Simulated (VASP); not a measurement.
# CsLuAu2 (R-3m) in VASP: single point with PBE

Aim: the single point of CsLuAu2 with PBE.

All numbers are computed with VASP 6.6.1; they aren't measurements. Logs are shortened: lines on timing, memory, paths and dates and some standing lists are left out, and cuts for length are marked.

## (1) The cell of the first run

It takes space group R-3m (No. 166, trigonal). The conventional cell has a = 3.939 Å, b = 3.939 Å, c = 22.527 Å, α = 90.00°, β = 90.00°, γ = 120.00°. Au (site symmetry 3m) has 3 Lu at 2.71 Å and 3 Cs at 3.23 Å and 9 Au at 3.71 to 3.94 Å within 4.0 Å. Lu (site symmetry -3m) has 6 Au at 2.71 Å within 3.6 Å. Within 4.2 Å of Cs (site symmetry -3m) lie 6 Au at 3.23 Å and 6 Cs at 3.94 Å.

## (2) Single point, PBE

The input, POSCAR:

```
CsLuAu2
1.0
    3.9392930000      0.0000000000      0.0000000000
   -1.9696460000      3.4115320000      0.0000000000
    0.0000000000     -2.2743520000      7.5089540000
Au Lu Cs
2 1 1
Direct
    0.2317900000      0.4635800000      0.6953700000
    0.7682100000      0.5364200000      0.3046300000
    0.5000000000      0.0000000000      0.5000000000
    0.0000000000      0.0000000000      0.0000000000
```

The input, INCAR.step1:

```
PREC     = Accurate       # precision mode
ENCUT    = 520            # plane-wave cutoff, eV
EDIFF    = 1E-6           # SCF threshold, eV
ISMEAR   = -1             # smearing method
SIGMA    = 0.0103         # smearing width, eV
LREAL    = F              # projectors in reciprocal space
LASPH    = T              # aspherical terms in the spheres
NELM     = 60             # most SCF steps
ALGO     = Normal         # electronic algorithm
ISIF     = 2              # what is computed and relaxed
LWAVE    = F              # write WAVECAR
LCHARG   = T              # write CHGCAR
LMAXMIX  = 4              # l up to which the mixer works
GGA      = PE             # functional
NBANDS   = 36             # bands
```

The input, KPOINTS.step1:

```
Automatic mesh
0
Gamma
  8 8 8
```

The input, INCAR.step2:

```
PREC     = Accurate       # precision mode
ENCUT    = 520            # plane-wave cutoff, eV
EDIFF    = 1E-6           # SCF threshold, eV
ISMEAR   = -5             # smearing method
SIGMA    = 0.0103         # smearing width, eV
LREAL    = F              # projectors in reciprocal space
LASPH    = T              # aspherical terms in the spheres
NELM     = 60             # most SCF steps
ALGO     = Normal         # electronic algorithm
ISIF     = 2              # what is computed and relaxed
LWAVE    = F              # write WAVECAR
LCHARG   = F              # write CHGCAR
LMAXMIX  = 4              # l up to which the mixer works
GGA      = PE             # functional
LORBIT   = 11             # projections on sites
NBANDS   = 36             # bands
NEDOS    = 1001           # points of the DOS
ICHARG   = 11             # starting density
```

The input, KPOINTS.step2:

```
Automatic mesh
0
Gamma
  12 12 12
```

Potentials or basis: VASP PAW PBE potentials, release 64 (Au, Lu, Cs_sv).

Launch:

```
$ cat potpaw_PBE.64/Au/POTCAR potpaw_PBE.64/Lu/POTCAR potpaw_PBE.64/Cs_sv/POTCAR > POTCAR
$ cp INCAR.step1 INCAR
$ cp KPOINTS.step1 KPOINTS
$ mpirun -np 1 vasp_std > vasp.out
$ cp INCAR.step2 INCAR
$ cp KPOINTS.step2 KPOINTS
$ mpirun -np 1 vasp_std > vasp.out
```

OUTCAR:

```text
PREC = Accurate
   ENCUT = 520
   EDIFF = 1E-6
   ISMEAR = -5
   LREAL = F
   LASPH = T
   NELM = 60
   ISIF = 2
   GGA = PE
   LORBIT = 11
   ICHARG = 11

 ion  position               nearest neighbor table
   1  0.232  0.464  0.695-   3 2.71   3 2.71   3 2.71   4 3.23   4 3.23   4 3.23
   2  0.768  0.536  0.305-   3 2.71   3 2.71   3 2.71   4 3.23   4 3.23   4 3.23
   3  0.500  0.000  0.500-   1 2.71   2 2.71   1 2.71   2 2.71   1 2.71   2 2.71
   4  0.000  0.000  0.000-   2 3.23   1 3.23   2 3.23   1 3.23   1 3.23   2 3.23

  LATTYP: Found a trigonal (rhomboedric) cell.
 ALAT       =     7.8458311984
 COS(alpha) =     0.8739538833

  Lattice vectors:

 A1 = (  -0.0000000000,  -2.2743520000,   7.5089540000)
 A2 = (   1.9696470000,   1.1371800000,   7.5089540000)
 A3 = (  -1.9696460000,   1.1371800000,   7.5089540000)

Analysis of symmetry for initial positions (statically):
=====================================================================
 Subroutine PRICEL returns:
 Original cell was already a primitive cell.

 Routine SETGRP: Setting up the symmetry group for a
 trigonal (rhombohedral) supercell.

 Subroutine GETGRP returns: Found 12 space group operations
 (whereof 12 operations were pure point group operations)
 out of a pool of 12 trial point group operations.

The static configuration has the point symmetry D_3d.

Analysis of symmetry for dynamics (positions and initial velocities):
=====================================================================
 Subroutine PRICEL returns:
 Original cell was already a primitive cell.

 Routine SETGRP: Setting up the symmetry group for a
 trigonal (rhombohedral) supercell.

 Subroutine GETGRP returns: Found 12 space group operations
 (whereof 12 operations were pure point group operations)
 out of a pool of 12 trial point group operations.

The dynamic configuration has the point symmetry D_3d.

 Subroutine INISYM returns: Found 12 space group operations
 (whereof 12 operations are pure point group operations),
 and found     1 'primitive' translations

----------------------------------------------------------------------------------------

                                     Primitive cell

  volume of cell :     100.9130

  direct lattice vectors                    reciprocal lattice vectors
     3.939293000  0.000000000  0.000000000     0.253852658  0.146561683  0.044391384
    -1.969646000  3.411532000  0.000000000     0.000000000  0.293123441  0.088782790
     0.000000000 -2.274352000  7.508954000     0.000000000  0.000000000  0.133174341

  length of vectors
     3.939293000  3.939296378  7.845831198     0.296466008  0.306273955  0.133174341

  position of ions in fractional coordinates (direct lattice)
     0.231790000  0.463580000  0.695370000
     0.768210000  0.536420000  0.304630000
     0.500000000  0.000000000  0.500000000
     0.000000000  0.000000000  0.000000000

  ion indices of the primitive-cell ions
   primitive index   ion index
                 1           1
                 2           2
                 3           3
                 4           4

----------------------------------------------------------------------------------------

 KPOINTS: Automatic mesh

Automatic generation of k-mesh.
 Grid dimensions read from file:
 generate k-points for:   12   12   12

 Generating k-lattice:

  Cartesian coordinates                     Fractional coordinates (reciprocal lattice)
     0.021154388  0.012213474  0.003699282     0.083333333  0.000000000  0.000000000
     0.000000000  0.024426953  0.007398566     0.000000000  0.083333333  0.000000000
     0.000000000  0.000000000  0.011097862     0.000000000  0.000000000  0.083333333

  Length of vectors
     0.024705501  0.025522830  0.011097862

  Shift w.r.t. Gamma in fractional coordinates (k-lattice)
     0.000000000  0.000000000  0.000000000

 TETIRR: Found   2570 inequivalent tetrahedra from    10368

 Subroutine IBZKPT returns following result:
 ===========================================

 Found    189 irreducible k-points:

 Following reciprocal coordinates:
            Coordinates               Weight
  0.000000  0.000000  0.000000      1.000000
  0.083333  0.000000 -0.000000      6.000000
  0.166667  0.000000  0.000000      6.000000
  0.250000  0.000000 -0.000000      6.000000
  0.333333  0.000000  0.000000      6.000000
  0.416667  0.000000 -0.000000      6.000000
[... 16 lines left out ...]
  0.333333  0.166667 -0.000000     12.000000
  0.416667  0.166667 -0.000000     12.000000
 [... further k-points ...]
   k-points           NKPTS =    189   k-points in BZ     NKDIM =    189   number of bands    NBANDS=     36
   number of dos      NEDOS =   1001   number of ions     NIONS =      4
   total plane-waves  NPLWV =  54000
   dimension x,y,z NGX =    30 NGY =   30 NGZ =   60
   dimension x,y,z NGXF=    60 NGYF=   60 NGZF=  120
   ions per type =               2   1   1
   NGX,Y,Z   is equivalent  to a cutoff of  12.66, 12.66, 12.71 a.u.
   NGXF,Y,Z  is equivalent  to a cutoff of  25.32, 25.32, 25.43 a.u.
 SYSTEM =  unknown system
   PREC   = accura    normal or accurate (medium, high low for compatibility)
   ISTART =      0    job   : 0-new  1-cont  2-samecut
   ICHARG =     11    charge: 1-file 2-atom 10-const
   ISPIN  =      1    spin polarized calculation?
   LNONCOLLINEAR =      F non collinear calculations
   LSORBIT =      F    spin-orbit coupling
   LASPH  =      T    aspherical Exc in radial PAW
   ENCUT  =  520.0 eV  38.22 Ry    6.18 a.u.   7.32  7.32 14.59*2*pi/ulx,y,z
   NELM   =     60;   NELMIN=  2; NELMDL=  0     # of ELM steps
   EDIFF  = 0.1E-05   stopping-criterion for ELM
   LREAL  =      F    real-space projection
   EDIFFG = 0.1E-04   stopping-criterion for IOM
   NSW    =      0    number of steps for IOM
   IBRION =     -1    ionic relax: 0-MD 1-quasi-New 2-CG
   NFREE  =      0    steps in history (QN), initial steepest desc. (CG)
   ISIF   =      2    stress and relaxation
   ISYM   =      2    0-nonsym 1-usesym 2-fastsym
   POTIM  = 0.5000    time-step for ionic-motion
   TEBEG  =    0.0;   TEEND  =   0.0 temperature during run
   PSTRESS=    0.0 pullay stress
   NELECT =      56.0000    total number of electrons
   NUPDOWN=      -1.0000    fix difference up-down
   EMIN   =  10.00;   EMAX   =-10.00  energy-range for DOS
   EFERMI =   0.00;   METHOD = LEGACY
   ISMEAR =    -5;   SIGMA  =   0.01  broadening in eV -4-tet -1-fermi 0-gaus
   EFERMI_NEDOS =   21; number of points for ismear=-14 and -15
   IALGO  =     38    algorithm
   IMIX   =      4    mixing-type and parameters
     AMIX     =   0.40;   BMIX     =  1.00
     AMIX_MAG =   1.60;   BMIX_MAG =  1.00
  volume/ion in A,a.u.               =      25.23       170.25
  Fermi-wavevector in a.u.,A,eV,Ry     =   1.345308  2.542264 24.624560  1.809854
  Thomas-Fermi vector in A             =   2.473232
   LORBIT       =     11    0 simple, 1 ext, 2 COOP (PROOUT), +10 PAW based schemes
   GGA     = PE    functional components
   LHFCALC =     F    Hartree Fock is set to
   AEXX    =    0.0000 exact exchange contribution
   IVDW    =     0    specifies the selected vdW correction
   LEPSILON=     F    determine dielectric tensor
   LRPA    =     F    only Hartree local field effects (RPA)
 non-spin polarized calculation
 Fermi weights with tetrahedron method with Bloechl corrections
  energy-cutoff  :      520.00
  volume of cell :      100.91
 maximum number of plane-waves:      2763
 NGX is ok and might be reduce to    30

 number of electron      55.9999990 magnetization

 Free energy of the ion-electron system (eV)
  ---------------------------------------------------
  ext. energy  EPLUGINS =         0.00000000
  ---------------------------------------------------
  free energy    TOTEN  =       -12.17973777 eV

  energy without entropy =      -12.17973777  energy(sigma->0) =      -12.17973777

 E-fermi :   5.6603     XC(G=0): -10.7153

 val. band max:        5.6781840158   @ k =   0.1667   0.1667   0.3333
 cond. band min:       5.6416277883   @ k =   0.5000   0.0833   0.1667
 fundamental gap:     -0.0365562275
 Fermi energy:         5.6602927928

 k-point     1 :       0.0000    0.0000    0.0000
  band No.  band energies     occupation
      1     -50.7582      2.00000
      2     -21.5346      2.00000
      3     -21.4857      2.00000
      4     -21.4857      2.00000
      5     -17.1405      2.00000
      6      -4.5899      2.00000
[... 28 lines left out ...]
     35      10.5766      0.00000
     36      10.8554      0.00000

 k-point     2 :       0.0833    0.0000   -0.0000
  band No.  band energies     occupation
      1     -50.7580      2.00000
      2     -21.5334      2.00000
      3     -21.4930      2.00000
      4     -21.4874      2.00000
      5     -17.1244      2.00000
      6      -4.5637      2.00000
[... 28 lines left out ...]
     35      10.6679      0.00000
     36      10.7813      0.00000

 k-point     3 :       0.1667    0.0000    0.0000
  band No.  band energies     occupation
      1     -50.7574      2.00000
      2     -21.5300      2.00000
      3     -21.5128      2.00000
      4     -21.4919      2.00000
      5     -17.0800      2.00000
      6      -4.4861      2.00000
[... 28 lines left out ...]
     35      10.3826      0.00000
     36      11.0111      0.00000
[... 742 lines left out ...]
 k-point    23 :       0.3333    0.1667   -0.0000
  band No.  band energies     occupation
      1     -50.7551      2.00000
      2     -21.5788      2.00000
      3     -21.5246      2.00000
      4     -21.5161      2.00000
      5     -16.8900      2.00000
      6      -4.9568      2.00000
[... 28 lines left out ...]
     35      10.2535      0.00000
     36      10.5517      0.00000

 k-point    24 :       0.4167    0.1667   -0.0000
  band No.  band energies     occupation
      1     -50.7549      2.00000
      2     -21.5835      2.00000
      3     -21.5275      2.00000
      4     -21.5151      2.00000
      5     -16.8747      2.00000
      6      -5.0270      2.00000
[... 28 lines left out ...]
     35      10.0927      0.00000
     36      10.9528      0.00000

 [... further k-points ...]
[... 5 lines left out ...]
  --------------------------------------------------------------------------------------
  -------------------------------------------------------------------------------------
  Total        9.3289122      9.3289351     11.1992055      0.0000014      0.0000040      0.0000005
  in kB      148.1134205    148.1137842    177.8077229      0.0000217      0.0000631      0.0000079
  external PRESSURE =     158.0116425 kB  Pullay stress =       0.0000000 kB

 VOLUME and BASIS-vectors are now :
 -----------------------------------------------------------------------------
  energy-cutoff  :      520.00
  volume of cell :      100.91
      direct lattice vectors                 reciprocal lattice vectors
     3.939293000  0.000000000  0.000000000     0.253852658  0.146561683  0.044391384
    -1.969646000  3.411532000  0.000000000     0.000000000  0.293123441  0.088782790
     0.000000000 -2.274352000  7.508954000     0.000000000  0.000000000  0.133174341

 POSITION                                       TOTAL-FORCE (eV/Angst)
 -----------------------------------------------------------------------------------
      0.00000      0.00000      5.22150         0.000000      0.000000      0.702283
      1.96965      1.13718      2.28745        -0.000000     -0.000000     -0.702283
      1.96965     -1.13718      3.75448         0.000000      0.000000      0.000000
      0.00000      0.00000      0.00000        -0.000000      0.000000      0.000000
 -----------------------------------------------------------------------------------
    total drift:                                0.000000      0.000000      0.000000

  FREE ENERGIE OF THE ION-ELECTRON SYSTEM (eV)
  ---------------------------------------------------
  free  energy   TOTEN  =       -12.1797377652 eV

  energy  without entropy=      -12.1797377652  energy(sigma->0) =      -12.17973777

 total charge

# of ion       s       p       d       f       tot
--------------------------------------------------
    1        0.898   0.234   8.722   0.000   9.853
    2        0.898   0.234   8.722   0.000   9.853
    3        2.341   6.112   0.934  14.044  23.430
    4        1.861   4.613   0.134   0.000   6.608
--------------------------------------------------
tot          5.998  11.191  18.511  14.044  49.744
```

Run time: 6.1 min. Hardware: 1 thread of AMD EPYC 9R45 (Zen 5), shared host; peak memory 0.72 GiB.

Results:

```
Valence electrons inside the program's atomic spheres : Au 9.85; Lu 23.43; Cs 6.61
```

Levels at points of the mesh, in eV from the Fermi level:
| k point | band 24 | band 25 | band 26 | band 27 | band 28 | band 29 | band 30 | band 31 | band 32 | band 33 |
| --- | --- | --- | --- | --- | --- | --- | --- | --- | --- | --- |
| (0.00, 0.00, 0.00) | -4.79 | -4.51 | -4.51 | -2.34 | -1.47 | 1.57 | 1.57 | 2.86 | 4.09 | 4.09 |
| (0.50, 0.00, 0.00) | -4.58 | -4.46 | -3.66 | -3.22 | -0.96 | -0.71 | 1.10 | 1.97 | 2.12 | 3.07 |
| (0.00, 0.50, 0.00) | -4.43 | -4.33 | -4.30 | -2.58 | -2.14 | 0.63 | 1.00 | 1.37 | 2.11 | 4.13 |
| (0.00, 0.00, 0.50) | -4.87 | -4.61 | -4.61 | -4.03 | 0.57 | 1.51 | 2.07 | 2.07 | 3.91 | 3.91 |

Caveat: spin-orbit coupling is left out, which moves the levels of the heavy elements.
